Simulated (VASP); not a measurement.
**CaO: relaxation of cell and atoms with LDA**

The system is CaO.

```
Ca O
1.0
     0.00000    2.35574    2.35574
     2.35574    0.00000    2.35574
     2.35574    2.35574    0.00000
Ca O
1 1
Direct
  0.00000 0.00000 0.00000
  0.50000 0.50000 0.50000
```

```yaml
Program: VASP 6.6.1
Task: relaxation of cell and atoms
Functional: LDA
Potentials_or_basis: VASP PAW LDA potentials, release 64 (Ca_sv, O)
Cutoff: 600 eV
k_mesh: 6 × 6 × 6
Occupations: gaussian, width 0.02 eV
Spin: no spin polarisation
Dipole_correction: no
Further_INCAR_settings: ALGO = Normal; EDIFF = 1e-07; IBRION = 2; EDIFFG = -0.002; NSW = 100; ISIF = 3
```

| Item | Value |
| --- | --- |
| Relaxed volume | 13.13 Å³/atom |
| Relaxed cell | a = 3.336 Å, b = 3.336 Å, c = 3.336 Å, α = 60.00°, β = 60.00°, γ = 60.00° |
| Space group after relaxing (to 0.1 Å) | Fm-3m (No. 225) |
| Energy gained by relaxing | 0.1 meV/atom |
| Ionic steps | 3 |
| Pressure after relaxing | 0.0 GPa |
| Band gap on the k mesh | 3.42 eV (least direct gap 3.78 eV) |

The path:
| step | energy change (eV) | largest force (eV/Å) | pressure (GPa) | volume (Å³) |
| --- | --- | --- | --- | --- |
| 1 | 0.0000 | 0.0000 | 0.54 | 26.15 |
| 2 | -0.0001 | 0.0000 | -0.29 | 26.31 |
| 3 | -0.0002 | 0.0000 | 0.00 | 26.25 |

Final structure:
```
CELL_PARAMETERS angstrom
0.00000 2.35899 2.35899
2.35899 0.00000 2.35899
2.35899 2.35899 0.00000
ATOMIC_POSITIONS crystal
Ca 0.00000 0.00000 0.00000
O 0.50000 0.50000 0.50000
```

Levels at points of the mesh, in eV from the valence-band top:
| k point | band 6 | band 7 | band 8 | band 9 | band 10 | band 11 |
| --- | --- | --- | --- | --- | --- | --- |
| (0.00, 0.00, 0.00) | 0.00 | 0.00 | 0.00 | 5.03 | 6.23 | 6.23 |
| (0.50, 0.00, 0.00) | -2.85 | -1.35 | -1.35 | 7.21 | 8.61 | 8.61 |
| (0.50, 0.50, 0.00) | -1.27 | -0.36 | -0.36 | 3.42 | 8.44 | 9.19 |

Wall time 22 s on 1 thread of Intel Xeon 8481C, on a shared host, peak memory 0.15 GiB.

A k mesh can miss the band edges. A hybrid or GW would open this gap; LDA tends to underestimate it.
